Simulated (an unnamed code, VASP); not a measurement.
**Cu: VASP beside the unnamed code**

INCAR

```
SYSTEM = Cu
PREC     = Accurate       ! precision mode
ENCUT    = 520            ! plane-wave cutoff, eV
EDIFF    = 1E-6           ! SCF threshold, eV
ISMEAR   = 0              ! smearing method
SIGMA    = 0.1            ! smearing width, eV
LREAL    = .False.        ! projectors in reciprocal space
LASPH    = .True.         ! aspherical terms in the spheres
NELM     = 100            ! most SCF steps
ALGO     = Fast           ! electronic algorithm
ISIF     = 2              ! what is computed and relaxed
LWAVE    = .False.        ! write WAVECAR
LCHARG   = .False.        ! write CHGCAR
GGA      = PS             ! functional
NBANDS   = 30             ! bands
```

Contents of KPOINTS:

```
regular mesh
0
Gamma
  24 24 6
  0 0 0
```

POSCAR

```
Cu
1.0
    2.5197984285      0.0000000000      0.0000000000
   -1.2598992142      2.1822094515      0.0000000000
    0.0000000000      0.0000000000      8.2352547795
Cu
4
Direct
    0.0000000000      0.0000000000      0.0000000000
    0.3333333333      0.6666666667      0.2500000000
    0.0000000000      0.0000000000      0.5000000000
    0.6666666667      0.3333333333      0.7500000000
```

Input for the unnamed code:

```yaml
crystal:
  lattice:
    - [2.5197984285, 0.0, 0.0]
    - [-1.2598992142, 2.1822094515, 0.0]
    - [0.0, 0.0, 8.2352547795]
  atoms:
    - { symbol: Cu, position: [0.0, 0.0, 0.0] }
    - { symbol: Cu, position: [0.3333333333, 0.6666666667, 0.25] }
    - { symbol: Cu, position: [0.0, 0.0, 0.5] }
    - { symbol: Cu, position: [0.6666666667, 0.3333333333, 0.75] }
basis:
  ecutwfc: 420
kpoints:
  mp_grid: { grid: [24, 24, 6] }
hamiltonian:
  xc: pbesol
scf:
  occupations: { method: gaussian, width: 0.1 }
output:
  forces: true
  stress: true
  eigenvalues: true
```

Alike in both runs: task single point; functional PBEsol; k mesh 24 × 24 × 6; occupations gaussian, width 0.1 eV; no spin polarisation.

|  | VASP | unnamed code |
| --- | --- | --- |
| version | VASP 6.6.1 | unnamed code |
| potentials or method | VASP PAW PBE potentials, release 64 (Cu) | scalar-relativistic, plane waves, PAW |
| plane-wave cutoff (eV) | 520 | 420 |
| valence electrons in the cell | 44 | 76 |

The unnamed code gave:

| Item | Value |
| --- | --- |
| gap on the k mesh at the Fermi level (eV) | none |
| pressure (GPa) | 0.0 |
| traceless stress, the component that is largest in VASP (GPa) | 0.18 |

What did VASP give for the same quantities?

gap on the k mesh at the Fermi level (eV): none; pressure (GPa): 0.7; traceless stress, the component that is largest in VASP (GPa): 0.20.

VASP's potentials were made for PBE, not for PBEsol. A gap of «none» marks a metal or a gap that the smearing closes. VASP's potentials hold 44 valence electrons a cell and the unnamed code's 76, so a difference there can come from the potentials and not from the codes.

Time and hardware:

|  | VASP | unnamed code |
| --- | --- | --- |
| wall time | not given | 7.5 s |
| run on | 1 core | 1 thread |
| processor | Intel Xeon Platinum 8559C (Emerald Rapids) | AMD EPYC 9R45 (Zen 5) |
| launch command | `mpirun -np 1 vasp_std > vasp.out` | `dft run input.yaml --threads 1 --pin off --max-ram 2560MiB --backend cpu --events-out ev --progress --plain --runs-dir out` |

Each time is that of a single run on a host shared with other jobs, which can slow it. A run may also have computed things that aren't shown. The unnamed code was a development build.
